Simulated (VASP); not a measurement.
Wanted: the native input for a VASP 6.6.1 run.

```yaml
Task: single point
Functional: PBE
Dispersion: D3(BJ)
Potentials_or_basis: VASP PAW PBE potentials, release 64 (In_d, As)
Cutoff: 400 eV
k_mesh: 6 × 6 × 1
Occupations: gaussian, width 0.05 eV
Spin: no spin polarisation
Dipole_correction: yes
Further_INCAR_settings: ALGO = Normal; EDIFF = 1e-06; NBANDS = 26; NELMDL = -8
```

The structure of InAs lies in POSCAR:

```
InAs
1.0
    4.3353547912      0.0000000000      0.0000000000
   -2.1676773956      3.7545273836      0.0000000000
    0.0000000000      0.0000000000     18.8390652132
In As
2 2
Direct
    0.3333333333      0.6666666667      0.2744049425
    0.8888888889      0.7777777778      0.5376628351
    0.6666666667      0.3333333333      0.2388653550
    0.5555555556      1.1111111111      0.5021232476
```

This cell differs from its parent crystal: layers slid over each other.

These files were run (other wordings do the same):

INCAR

```
SYSTEM = InAs
PREC = Accurate
ENCUT = 400
EDIFF = 1E-6
ISMEAR = 0
SIGMA = 0.05
LREAL = .FALSE.
LASPH = .TRUE.
NELM = 120
ALGO = Normal
ISIF = 2
LWAVE = .FALSE.
LCHARG = .FALSE.
LDIPOL = .TRUE.
IDIPOL = 3
DIPOL = 0.5 0.5 0.388
GGA = PE
IVDW = 12
NBANDS = 26
GGA_COMPAT = .FALSE.
NELMDL = -8
```

KPOINTS

```
Automatic mesh
0
G
  6 6 1
  0 0 0
```

Potentials or basis: VASP PAW PBE potentials, release 64 (In_d, As).

Launch:

```sh
$ cat potpaw_PBE.64/In_d/POTCAR potpaw_PBE.64/As/POTCAR > POTCAR
$ mpirun -np 1 vasp_std > vasp.out
```

It gave:

The largest force is 0.115 eV/Å, the band gap on the k mesh is 0.11 eV and the dispersion energy per atom is -0.169 eV.

Caveat: the cell differs from its parent crystal (layers slid over each other); semilocal functionals underestimate gaps, and a narrow one can read as zero; spin-orbit coupling is left out, which moves the levels of the heavy elements.

Wall time 4 min on 1 thread of Intel(R) Xeon(R) Processor (Emerald Rapids), with other jobs on the host, peak memory 0.34 GiB.
